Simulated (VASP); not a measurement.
Write the native input for VASP 6.6.1 that does the following.

- Task: single point
- Functional: LDA
- Potentials or basis: VASP PAW LDA potentials, release 64 (Sc_sv, F)
- Cutoff: 600 eV
- k mesh: 5 × 5 × 5
- Occupations: gaussian, width 0.02 eV
- Spin: no spin polarisation
- Dipole correction: no
- Further INCAR settings: ALGO = Normal; EDIFF = 1e-06; NBANDS = 24

The structure of ScF3 lies in POSCAR:

```
ScF3
1.0
    3.1766698548      0.0000000000      0.0000000000
    0.0000000000      3.1766698548      0.0000000000
    0.0000000000      0.0000000000      3.1766698548
Sc F
1 3
Direct
    0.0000000000      0.0000000000      0.0000000000
    0.0000000000      0.5000000000      0.5000000000
    0.5000000000      0.0000000000      0.5000000000
    0.5000000000      0.5000000000      0.0000000000
```

One way to write it, as run:

INCAR

```
SYSTEM = ScF3
ALGO = Normal ; EDIFF = 1E-6
ENCUT = 600 ; GGA_COMPAT = .FALSE.
ISIF = 2 ; ISMEAR = 0
LASPH = .TRUE. ; LCHARG = .FALSE.
LREAL = .FALSE. ; LWAVE = .FALSE.
NBANDS = 24 ; NELM = 120
PREC = Accurate ; SIGMA = 0.02
```

KPOINTS

```
k-points
0
G
  5 5 5
  0 0 0
```

Potentials or basis: VASP PAW LDA potentials, release 64 (Sc_sv, F).

Run with:

```console
$ cat potpaw_LDA.64/Sc_sv/POTCAR potpaw_LDA.64/F/POTCAR > POTCAR
$ mpirun -np 1 vasp_std > vasp.out
```

Results of the run:

```
Pressure               : 20.8 GPa
Band gap on the k mesh : 2.30 eV (least direct gap 2.52 eV)
```

Caveat: the cell stands under pressure; an odd mesh through Γ misses points on the zone boundary, where band edges can lie.

Wall time 9.1 s on 1 thread of Intel(R) Xeon(R) Processor (Emerald Rapids), with other jobs on the host, peak memory 0.14 GiB.
